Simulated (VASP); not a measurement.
Input of a VASP 6.6.1 run:

File INCAR:

```
PREC = Accurate
ENCUT = 400
EDIFF = 1E-6
ISMEAR = -1
SIGMA = 0.05
LREAL = F
LASPH = T
NELM = 120
ALGO = Normal
ISIF = 2
LWAVE = F
LCHARG = F
GGA = PS
NBANDS = 37
GGA_COMPAT = F
NELMDL = -8
```

The input KPOINTS:

```
Automatic mesh
0
Gamma
  3 3 1
```

Contents of POSCAR:

```
Al12W
1.0
    5.7275650000      0.0000000000      0.0000000000
    2.8637820000      4.9602170000      0.0000000000
    0.0000000000      0.0000000000     15.6765370000
Al W
12 1
Direct
    0.1666684945      0.1666660955      0.0637895984
    0.6666715499      0.1666660955      0.0637895984
    0.1666709227      0.6666643818      0.0637895984
    0.6666739781      0.6666643818      0.0637895984
   -0.1773070380      0.3500048486      0.2114370030
    0.3162557235      0.3948012758      0.2408759026
   -0.1663816381      0.8352457161      0.2154557477
    0.2862649261      0.8438138896      0.2329596135
   -0.0367946094     -0.0393732774      0.3623312980
    0.4059269463      0.0763071454      0.3672430971
   -0.0769057245      0.4765315711      0.3710577151
    0.4332032725      0.5992076556      0.4747158126
    0.7462329991      0.8633694856      0.4793341795
```

Potentials or basis: VASP PAW PBE potentials, release 64 (Al, W_sv).

The run is started by

```bash
$ cat potpaw_PBE.64/Al/POTCAR potpaw_PBE.64/W_sv/POTCAR > POTCAR
$ mpirun -np 1 vasp_std > vasp.out
```

Question: Predict the band gap on the k mesh.

Answer: Zero (bands 25 and 26 overlap by 0.74 eV).

Question: Predict the largest force.

Answer: 1.926 eV/Å.

Forces in eV/Å, atoms in the order of the input:
```
Al  -0.100 -0.010  0.449
Al   0.058 -0.013  0.293
Al   0.020  0.084  0.416
Al  -0.031  0.063  0.190
Al  -0.159 -0.008 -0.046
Al  -0.388 -1.075 -0.763
Al  -1.167  0.353 -0.799
Al   1.524  0.643 -0.987
Al   0.482  0.631  0.397
Al   0.077 -0.771  0.462
Al  -0.294  0.741  0.471
Al   0.105  0.165 -0.332
W   -0.126 -0.804  0.250
```

Caveat: the k points lie up to 0.42 Å⁻¹ apart, too coarse for converged energies and pressures of a metal; there is no dipole correction, which matters where the two faces differ; the PAW data sets were made with another functional, which shifts forces and pressure a little; spin-orbit coupling is left out, which moves the levels of the heavy elements.

Time and hardware: the PBEsol single point behind this (13 atoms in its input) took 2.6 min on one MPI rank of Intel Xeon 8481C. The host was shared with other jobs, which can slow a run.
